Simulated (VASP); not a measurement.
# Sn3P4 (Pmmm) in VASP: single point with PBE

Aim: the single point of Sn3P4 with PBE.

Everything below comes from runs of VASP 6.6.1. Logs are shortened: lines on timing, memory, paths and dates and some standing lists are left out, and cuts for length are marked.

**1. The cell of the first run**

It takes space group Pmmm (No. 47, orthorhombic). The conventional cell has a = 3.590 Å, b = 3.921 Å, c = 11.256 Å, α = 90.00°, β = 90.00°, γ = 90.00°. Sn (site symmetry mm2) has 8 P at 2.91 to 3.44 Å and 6 Sn at 3.35 to 3.92 Å within 4.0 Å. Sn (site symmetry mmm) has 4 P at 2.66 Å and 6 Sn at 3.35 to 3.59 Å within 3.6 Å. Within 3.3 Å of P (site symmetry mm2) lie 3 P at 2.42 to 3.24 Å and 4 Sn at 2.91 Å. Within 3.6 Å of P (site symmetry mmm) lie 8 Sn at 2.66 to 3.44 Å and 2 P at 3.59 Å. P (site symmetry mmm) has 4 P at 2.42 Å within 3.2 Å.

**2. Single point, PBE (atoms taken out)**

File INCAR:

```
PREC = Accurate ; ENCUT = 520
EDIFF = 1E-6 ; ISMEAR = 0
SIGMA = 0.1 ; LREAL = F
LASPH = T ; NELM = 60
ALGO = Normal ; ISIF = 2
LWAVE = F ; LCHARG = F
GGA = PE ; NBANDS = 40
```

File KPOINTS:

```
Automatic mesh
0
Gamma
  10 10 4
```

File POSCAR:

```
Sn3P4
1.0
    3.5899647572      0.0000000000      0.0000000000
    0.0000000000      3.9212145865      0.0000000000
    0.0000000000      0.0000000000     11.2559223032
Sn P
3 4
Direct
    0.0000000000      0.0000000000      0.2488899524
    0.5000000000      0.0000000000      0.5000000000
    0.0000000000      0.0000000000      0.7511100476
    0.5000000000      0.5000000000      0.1440015312
    0.0000000000      0.5000000000      0.5000000000
    0.5000000000      0.5000000000      0.8559984688
    0.0000000000      0.5000000000      0.0000000000
```

Potentials or basis: VASP PAW PBE potentials, release 64 (Sn_d, P).

Run with:

```
cat potpaw_PBE.64/Sn_d/POTCAR potpaw_PBE.64/P/POTCAR > POTCAR
mpirun -np 1 vasp_std > vasp.out
```

OUTCAR:

```text
PREC = Accurate
   ENCUT = 520
   EDIFF = 1E-6
   ISMEAR = 0
   LREAL = F
   LASPH = T
   NELM = 60
   ISIF = 2
   GGA = PE

 ion  position               nearest neighbor table
   1  0.000  0.000  0.249-   4 2.91   4 2.91   4 2.91   4 2.91   2 3.35   2 3.35
   2  0.500  0.000  0.500-   5 2.66   5 2.66   5 2.66   5 2.66   1 3.35   3 3.35   1 3.35   3 3.35

   3  0.000  0.000  0.751-   6 2.91   6 2.91   6 2.91   6 2.91   2 3.35   2 3.35
   4  0.500  0.500  0.144-   7 2.42   7 2.42   1 2.91   1 2.91   1 2.91   1 2.91
   5  0.000  0.500  0.500-   2 2.66   2 2.66   2 2.66   2 2.66
   6  0.500  0.500  0.856-   7 2.42   7 2.42   3 2.91   3 2.91   3 2.91   3 2.91
   7  0.000  0.500  0.000-   4 2.42   6 2.42   4 2.42   6 2.42

  LATTYP: Found a simple orthorhombic cell.
 ALAT       =     3.5899647572
 B/A-ratio  =     1.0922710533
 C/A-ratio  =     3.1353851819

  Lattice vectors:

 A1 = (   3.5899647572,   0.0000000000,   0.0000000000)
 A2 = (   0.0000000000,   3.9212145865,   0.0000000000)
 A3 = (   0.0000000000,   0.0000000000,  11.2559223032)

Analysis of symmetry for initial positions (statically):
=====================================================================
 Subroutine PRICEL returns:
 Original cell was already a primitive cell.

 Routine SETGRP: Setting up the symmetry group for a
 simple orthorhombic supercell.

 Subroutine GETGRP returns: Found  8 space group operations
 (whereof  8 operations were pure point group operations)
 out of a pool of  8 trial point group operations.

The static configuration has the point symmetry D_2h.

Analysis of symmetry for dynamics (positions and initial velocities):
=====================================================================
 Subroutine PRICEL returns:
 Original cell was already a primitive cell.

 Routine SETGRP: Setting up the symmetry group for a
 simple orthorhombic supercell.

 Subroutine GETGRP returns: Found  8 space group operations
 (whereof  8 operations were pure point group operations)
 out of a pool of  8 trial point group operations.

The dynamic configuration has the point symmetry D_2h.

 Subroutine INISYM returns: Found  8 space group operations
 (whereof  8 operations are pure point group operations),
 and found     1 'primitive' translations

----------------------------------------------------------------------------------------

[... 106 lines left out ...]
   IBRION =     -1    ionic relax: 0-MD 1-quasi-New 2-CG
   NFREE  =      0    steps in history (QN), initial steepest desc. (CG)
   ISIF   =      2    stress and relaxation
   ISYM   =      2    0-nonsym 1-usesym 2-fastsym
   POTIM  = 0.5000    time-step for ionic-motion
   TEBEG  =    0.0;   TEEND  =   0.0 temperature during run
   PSTRESS=    0.0 pullay stress
   NELECT =      62.0000    total number of electrons
   NUPDOWN=      -1.0000    fix difference up-down
   EMIN   =  10.00;   EMAX   =-10.00  energy-range for DOS
   EFERMI =   0.00;   METHOD = LEGACY
   ISMEAR =     0;   SIGMA  =   0.10  broadening in eV -4-tet -1-fermi 0-gaus
   EFERMI_NEDOS =   21; number of points for ismear=-14 and -15
   IALGO  =     38    algorithm
   IMIX   =      4    mixing-type and parameters
     AMIX     =   0.40;   BMIX     =  1.00
     AMIX_MAG =   1.60;   BMIX_MAG =  1.00
  volume/ion in A,a.u.               =      22.64       152.75
  Fermi-wavevector in a.u.,A,eV,Ry     =   1.197406  2.262769 19.507777  1.433781
  Thomas-Fermi vector in A             =   2.333322
   LORBIT       =      0    0 simple, 1 ext, 2 COOP (PROOUT), +10 PAW based schemes
   GGA     = PE    functional components
   LHFCALC =     F    Hartree Fock is set to
   AEXX    =    0.0000 exact exchange contribution
   IVDW    =     0    specifies the selected vdW correction
   LEPSILON=     F    determine dielectric tensor
   LRPA    =     F    only Hartree local field effects (RPA)
 non-spin polarized calculation
 Gauss-broadening in eV      SIGMA  =   0.10
  energy-cutoff  :      520.00
  volume of cell :      158.45
 maximum number of plane-waves:      4302
 NGX is ok and might be reduce to    28

 number of electron      61.9999996 magnetization

 Free energy of the ion-electron system (eV)
  ---------------------------------------------------
  ext. energy  EPLUGINS =         0.00000000
  ---------------------------------------------------
  free energy    TOTEN  =       -31.09513855 eV

  energy without entropy =      -31.07697846  energy(sigma->0) =      -31.08605851

 E-fermi :   7.0308     XC(G=0): -10.0795

 val. band max:        7.0302047108   @ k =   0.1000   0.1000   0.5000
 cond. band min:       7.0338152415   @ k =   0.5000   0.5000   0.5000
 fundamental gap:      0.0036105307
 Fermi energy:         7.0308265445

 k-point     1 :       0.0000    0.0000    0.0000
  band No.  band energies     occupation
      1     -14.6070      2.00000
      2     -14.5963      2.00000
      3     -14.5888      2.00000
      4     -14.5825      2.00000
      5     -14.5587      2.00000
      6     -14.5580      2.00000
[... 1021 lines left out ...]
     39      11.8561      0.00000
     40      11.9680      0.00000

 [... further k-points ...]

------------------------ aborting loop because EDIFF is reached ----------------------------------------

  FORCE on cell =-STRESS in cart. coord.  units (eV):
  Direction    XX          YY          ZZ          XY          YZ          ZX
  --------------------------------------------------------------------------------------
  -------------------------------------------------------------------------------------
  Total       -0.1365394     -0.0786228     -0.0724636      0.0000000      0.0000000      0.0000000
  in kB       -1.3806284     -0.7949999     -0.7327212      0.0000000      0.0000000      0.0000000
  external PRESSURE =      -0.9694498 kB  Pullay stress =       0.0000000 kB

 VOLUME and BASIS-vectors are now :
 -----------------------------------------------------------------------------
  energy-cutoff  :      520.00
  volume of cell :      158.45
      direct lattice vectors                 reciprocal lattice vectors
     3.589964757  0.000000000  0.000000000     0.278554267  0.000000000  0.000000000
     0.000000000  3.921214587  0.000000000     0.000000000  0.255023024  0.000000000
     0.000000000  0.000000000 11.255922303     0.000000000  0.000000000  0.088842120

 POSITION                                       TOTAL-FORCE (eV/Angst)
 -----------------------------------------------------------------------------------
      0.00000      0.00000      2.80149        -0.000000      0.000000     -0.001184
      1.79498      0.00000      5.62796        -0.000000      0.000000      0.000000
      0.00000      0.00000      8.45444        -0.000000      0.000000      0.001184
      1.79498      1.96061      1.62087         0.000000      0.000000     -0.012724
      0.00000      1.96061      5.62796        -0.000000      0.000000      0.000000
      1.79498      1.96061      9.63505        -0.000000     -0.000000      0.012724
      0.00000      1.96061      0.00000        -0.000000      0.000000      0.000000
 -----------------------------------------------------------------------------------
    total drift:                               -0.000000      0.000000      0.000000

  FREE ENERGIE OF THE ION-ELECTRON SYSTEM (eV)
  ---------------------------------------------------
  free  energy   TOTEN  =       -31.0951385535 eV

  energy  without entropy=      -31.0769784569  energy(sigma->0) =      -31.08605851
```

It took 9 min on 1 thread of Intel Xeon 8481C, shared host; peak memory 0.61 GiB.

What came out:

- Free energy: -31.0951 eV
- Pressure: -0.1 GPa
- Largest force: 0.013 eV/Å
- Band gap on the k mesh: zero (bands 31 and 32 overlap by 2.10 eV)

Forces in eV/Å, atoms in the order of the input:
```
Sn   0.000  0.000 -0.001
Sn   0.000  0.000  0.000
Sn   0.000  0.000  0.001
P    0.000  0.000 -0.013
P    0.000  0.000  0.000
P    0.000  0.000  0.013
P    0.000  0.000  0.000
```

Caveat: the cell differs from its parent crystal (atoms taken out); spin-orbit coupling is left out, which moves the levels of the heavy elements.
